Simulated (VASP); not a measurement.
# Ba (Fm-3m) in VASP: a series of runs, part 2 of 2

VASP 6.6.1. Earlier steps stand in the parts before.

### Step 3. Relaxation of cell and atoms, PBEsol

This run uses another cell than the first one, of 67.56 Å³/atom.

INCAR

```
ALGO = Normal ; EDIFF = 1E-7
EDIFFG = -0.01 ; ENCUT = 500
GGA = PS ; GGA_COMPAT = False
IBRION = 2 ; ISIF = 3
ISMEAR = 1 ; LASPH = True
LCHARG = False ; LREAL = False
LWAVE = False ; NELM = 120
NELMIN = 4 ; NSW = 80
PREC = Accurate ; SIGMA = 0.05
```

KPOINTS

```
k-points
0
Gamma
  12 12 12
```

POSCAR

```
Ba
1.0
    0.0000000000      3.2326700000      3.2326700000
    3.2326700000      0.0000000000      3.2326700000
    3.2326700000      3.2326700000      0.0000000000
Ba
1
Direct
    0.0000000000      0.0000000000      0.0000000000
```

Potentials or basis: VASP PAW PBE potentials, release 64 (Ba_sv).

Run with:

```
$ cat potpaw_PBE.64/Ba_sv/POTCAR > POTCAR
$ mpirun -np 1 vasp_std > vasp.out
```

OUTCAR:

```text
EDIFF = 1E-7
   EDIFFG = -0.01
   ENCUT = 500
   GGA = PS
   IBRION = 2
   ISIF = 3
   ISMEAR = 1
   LASPH = True
   LREAL = False
   NELM = 120
   NELMIN = 4
   NSW = 80
   PREC = Accurate

 ion  position               nearest neighbor table
   1  0.000  0.000  0.000-

  LATTYP: Found a face centered cubic cell.
 ALAT       =     6.4653400000

  Lattice vectors:

 A1 = (   0.0000000000,   3.2326700000,   3.2326700000)
 A2 = (   3.2326700000,   0.0000000000,   3.2326700000)
 A3 = (   3.2326700000,   3.2326700000,   0.0000000000)

Analysis of symmetry for initial positions (statically):
=====================================================================
 Subroutine PRICEL returns:
 Original cell was already a primitive cell.

 Routine SETGRP: Setting up the symmetry group for a
 face centered cubic supercell.

 Subroutine GETGRP returns: Found 48 space group operations
 (whereof 48 operations were pure point group operations)
 out of a pool of 48 trial point group operations.

The static configuration has the point symmetry O_h .

Analysis of symmetry for dynamics (positions and initial velocities):
=====================================================================
 Subroutine PRICEL returns:
 Original cell was already a primitive cell.

 Routine SETGRP: Setting up the symmetry group for a
 face centered cubic supercell.

 Subroutine GETGRP returns: Found 48 space group operations
 (whereof 48 operations were pure point group operations)
 out of a pool of 48 trial point group operations.

The dynamic configuration has the point symmetry O_h .

 Subroutine INISYM returns: Found 48 space group operations
 (whereof 48 operations are pure point group operations),
 and found     1 'primitive' translations

----------------------------------------------------------------------------------------

                                     Primitive cell
[... 126 lines left out ...]
 NGX is ok and might be reduce to    36

--------------------------------------- Ionic step        1  -------------------------------------------

 number of electron      10.0000000 magnetization

 Free energy of the ion-electron system (eV)
  ---------------------------------------------------
  ext. energy  EPLUGINS =         0.00000000
  ---------------------------------------------------
  free energy    TOTEN  =        -2.10272279 eV

  energy without entropy =       -2.10246759  energy(sigma->0) =       -2.10263772

------------------------ aborting loop because EDIFF is reached ----------------------------------------

  FORCE on cell =-STRESS in cart. coord.  units (eV):
  Direction    XX          YY          ZZ          XY          YZ          ZX
  --------------------------------------------------------------------------------------
  -------------------------------------------------------------------------------------
  Total       -0.4268198     -0.4268198     -0.4268198     -0.0000000      0.0000000     -0.0000000
  in kB      -10.1214104    -10.1214104    -10.1214104     -0.0000000      0.0000000     -0.0000000
  external PRESSURE =     -10.1214104 kB  Pullay stress =       0.0000000 kB
[... 92 lines left out ...]
--------------------------------------- Ionic step        4  -------------------------------------------

 number of electron      10.0000000 magnetization

 Free energy of the ion-electron system (eV)
  ---------------------------------------------------
  ext. energy  EPLUGINS =         0.00000000
  ---------------------------------------------------
  free energy    TOTEN  =        -2.13151096 eV

  energy without entropy =       -2.13154346  energy(sigma->0) =       -2.13152179

 E-fermi :   1.7841     XC(G=0):  -7.7075

 val. band max:        1.7826352304   @ k =   0.4167   0.3333   0.0000
 cond. band min:       1.8007622504   @ k =  -0.2500   0.4167   0.1667
 fundamental gap:      0.0181270200
 Fermi energy:         1.7840663573

 k-point     1 :       0.0000    0.0000    0.0000
  band No.  band energies     occupation
      1     -26.9943      2.00000
      2     -11.8920      2.00000
      3     -11.8920      2.00000
      4     -11.8920      2.00000
      5      -1.0601      2.00000
      6       3.5997      0.00000
      7       3.5997      0.00000
      8       3.5997      0.00000
      9       5.2928      0.00000
[... 265 lines left out ...]
 k-point    24 :      -0.4167    0.1667    0.0000
  band No.  band energies     occupation
      1     -26.9360      2.00000
      2     -12.4075      2.00000
      3     -12.0719      2.00000
      4     -11.9868      2.00000
      5       1.2302      2.00000
      6       2.4693     -0.00000
      7       3.1340      0.00000
      8       3.8498      0.00000
      9       6.1933      0.00000

 [... further k-points ...]

------------------------ aborting loop because EDIFF is reached ----------------------------------------

  FORCE on cell =-STRESS in cart. coord.  units (eV):
  Direction    XX          YY          ZZ          XY          YZ          ZX
  --------------------------------------------------------------------------------------
  -------------------------------------------------------------------------------------
  Total        0.0024310      0.0024310      0.0024310     -0.0000000     -0.0000000     -0.0000000
  in kB        0.0657328      0.0657328      0.0657328     -0.0000000     -0.0000000     -0.0000000
  external PRESSURE =       0.0657328 kB  Pullay stress =       0.0000000 kB
[... 16 lines left out ...]
  FREE ENERGIE OF THE ION-ELECTRON SYSTEM (eV)
  ---------------------------------------------------
  free  energy   TOTEN  =        -2.1315109589 eV

  energy  without entropy=       -2.1315434606  energy(sigma->0) =       -2.13152179

 reached required accuracy - stopping structural energy minimisation
```

OSZICAR:

```text
N       E                     dE             d eps       ncg     rms          rms(c)
DAV:   1     0.587844352624E+02    0.58784E+02   -0.41514E+03  1296   0.876E+02
DAV:   2     0.368632575088E+00   -0.58416E+02   -0.57595E+02  1575   0.149E+02
DAV:   3    -0.203309123997E+01   -0.24017E+01   -0.23922E+01  1605   0.361E+01
[... 43 lines left out ...]
DAV:   9    -0.213149775457E+01    0.38094E-05   -0.10632E-04  1573   0.123E-01    0.225E-02
DAV:  10    -0.213149352012E+01    0.42345E-05   -0.35568E-06  2014   0.211E-02    0.337E-02
DAV:  11    -0.213150905437E+01   -0.15534E-04   -0.10290E-05  1488   0.344E-02    0.100E-02
DAV:  12    -0.213151090372E+01   -0.18494E-05   -0.17262E-06  1625   0.149E-02    0.466E-04
DAV:  13    -0.213151095890E+01   -0.55176E-07   -0.12186E-08   688   0.119E-03
   4 F= -.21315110E+01 E0= -.21315218E+01  d E =-.287882E-01
```

Wall time 2.4 min (1 thread of Intel Xeon (Emerald Rapids), shared host); peak memory 0.23 GiB.

Results:

```yaml
Free_energy: -2.1315 eV
Relaxed_volume: 59.25 Å³/atom
Relaxed_cell: a = 4.376 Å, b = 4.376 Å, c = 4.376 Å, α = 60.00°, β = 60.00°, γ = 60.00°
Space_group_after_relaxing_to_0.1_Å: Fm-3m (No. 225)
Energy_gained_by_relaxing: 28.8 meV/atom
Ionic_steps: 4
Pressure_after_relaxing: 0.0 GPa
Band_gap_on_the_k_mesh: zero (bands 5 and 6 overlap by 0.40 eV)
```

Step by step:
| step | energy change (eV) | largest force (eV/Å) | pressure (GPa) | volume (Å³) |
| --- | --- | --- | --- | --- |
| 1 | 0.0000 | 0.0000 | -1.01 | 67.56 |
| 2 | -0.0208 | 0.0000 | -0.59 | 63.48 |
| 3 | -0.0286 | 0.0000 | -0.10 | 59.90 |
| 4 | -0.0288 | 0.0000 | 0.01 | 59.25 |

Final structure:
```cif
data_structure
_symmetry_space_group_name_H-M 'P 1'
_symmetry_Int_Tables_number 1
_cell_length_a 4.3760
_cell_length_b 4.3760
_cell_length_c 4.3760
_cell_angle_alpha 60.000
_cell_angle_beta 60.000
_cell_angle_gamma 60.000
_cell_volume 59.25
loop_
_atom_site_label
_atom_site_type_symbol
_atom_site_fract_x
_atom_site_fract_y
_atom_site_fract_z
_atom_site_occupancy
Ba1 Ba 0.00000 0.00000 0.00000 1
```

Levels at points of the mesh, in eV from the Fermi level:
| k point | band 1 | band 2 | band 3 | band 4 | band 5 | band 6 | band 7 | band 8 | band 9 |
| --- | --- | --- | --- | --- | --- | --- | --- | --- | --- |
| (0.00, 0.00, 0.00) | -28.78 | -13.68 | -13.68 | -13.68 | -2.84 | 1.82 | 1.82 | 1.82 | 3.51 |
| (0.50, 0.00, 0.00) | -28.73 | -14.24 | -13.75 | -13.75 | -1.01 | 1.24 | 1.66 | 1.66 | 4.81 |
| (0.50, 0.50, 0.00) | -28.71 | -14.21 | -13.88 | -13.88 | -0.90 | -0.26 | 2.30 | 4.84 | 5.21 |

Caveat: the PAW data sets were made with another functional, which shifts forces and pressure a little; spin-orbit coupling is left out, which moves the levels of the heavy elements.

### Step 4. Single point, PBEsol

This run uses another cell than the first one, of 59.43 Å³/atom.

INCAR

```
PREC = Accurate
ENCUT = 500
EDIFF = 1E-6
ISMEAR = 1
SIGMA = 0.05
LREAL = False
LASPH = True
NELM = 120
ALGO = Normal
ISIF = 2
LWAVE = False
LCHARG = True
GGA = PS
LELF = True
LVHAR = True
NBANDS = 11
GGA_COMPAT = False
```

KPOINTS

```
Automatic mesh
0
Gamma
  12 12 12
```

POSCAR

```
Ba
1.0
    0.0000000000      3.0973275310      3.0973275310
    3.0973275310      0.0000000000      3.0973275310
    3.0973275310      3.0973275310      0.0000000000
Ba
1
Direct
    0.0000000000      0.0000000000      0.0000000000
```

Potentials or basis: VASP PAW PBE potentials, release 64 (Ba_sv).

Run with:

```
$ cat potpaw_PBE.64/Ba_sv/POTCAR > POTCAR
$ mpirun -np 1 vasp_std > vasp.out
```

OUTCAR:

```text
PREC = Accurate
   ENCUT = 500
   EDIFF = 1E-6
   ISMEAR = 1
   LREAL = False
   LASPH = True
   NELM = 120
   ISIF = 2
   GGA = PS

 ion  position               nearest neighbor table
   1  0.000  0.000  0.000-

  LATTYP: Found a face centered cubic cell.
 ALAT       =     6.1946550620

  Lattice vectors:

 A1 = (   0.0000000000,   3.0973275310,   3.0973275310)
 A2 = (   3.0973275310,   0.0000000000,   3.0973275310)
 A3 = (   3.0973275310,   3.0973275310,   0.0000000000)

[... 513 lines left out ...]
     11       7.8762      0.00000

 [... further k-points ...]

------------------------ aborting loop because EDIFF is reached ----------------------------------------

  FORCE on cell =-STRESS in cart. coord.  units (eV):
  Direction    XX          YY          ZZ          XY          YZ          ZX
  --------------------------------------------------------------------------------------
  -------------------------------------------------------------------------------------
  Total       -0.0058390     -0.0058390     -0.0058390      0.0000000     -0.0000000      0.0000000
  in kB       -0.1574196     -0.1574196     -0.1574196      0.0000000     -0.0000000      0.0000000
  external PRESSURE =      -0.1574196 kB  Pullay stress =       0.0000000 kB

 VOLUME and BASIS-vectors are now :
 -----------------------------------------------------------------------------
  energy-cutoff  :      500.00
  volume of cell :       59.43
      direct lattice vectors                 reciprocal lattice vectors
     0.000000000  3.097327531  3.097327531    -0.161429489  0.161429489  0.161429489
     3.097327531  0.000000000  3.097327531     0.161429489 -0.161429489  0.161429489
     3.097327531  3.097327531  0.000000000     0.161429489  0.161429489 -0.161429489

 POSITION                                       TOTAL-FORCE (eV/Angst)
 -----------------------------------------------------------------------------------
      0.00000      0.00000      0.00000         0.000000      0.000000      0.000000
 -----------------------------------------------------------------------------------
    total drift:                                0.000000      0.000000     -0.000000

  FREE ENERGIE OF THE ION-ELECTRON SYSTEM (eV)
  ---------------------------------------------------
  free  energy   TOTEN  =        -2.1314557695 eV

  energy  without entropy=       -2.1314929508  energy(sigma->0) =       -2.13146816
```

Wall time 18 s (1 thread of Intel Xeon (Emerald Rapids), shared host); peak memory 0.19 GiB.

What came out:

- Free energy: -2.1315 eV
- Pressure: 0.0 GPa
- Band gap on the k mesh: zero (bands 5 and 6 overlap by 0.40 eV)

Caveat: the PAW data sets were made with another functional, which shifts forces and pressure a little; spin-orbit coupling is left out, which moves the levels of the heavy elements.

### Step 5. Overview

| task | cell | gap on the mesh (eV) | pressure (GPa) |
| --- | --- | --- | --- |
| single point | a = 4.337 Å, angles 60.0°, 1 atom | none | 0.2 |
| relaxation of cell and atoms | relaxed from a = 4.572 Å, angles 60.0°, 1 atom | none | 0.0 |
| single point | a = 4.380 Å, angles 60.0°, 1 atom | none | 0.0 |

Alike in all rows: level PBEsol; potentials or basis VASP PAW PBE potentials, release 64 (Ba_sv); no spin polarisation; k mesh 12 × 12 × 12; cutoff (eV) 500; smearing methfessel-paxton 0.05 eV.

Caveats: the PAW data sets were made with another functional, which shifts forces and pressure a little; spin-orbit coupling is left out, which moves the levels of the heavy elements.

Absolute energies hang on the potentials; compare differences alone.
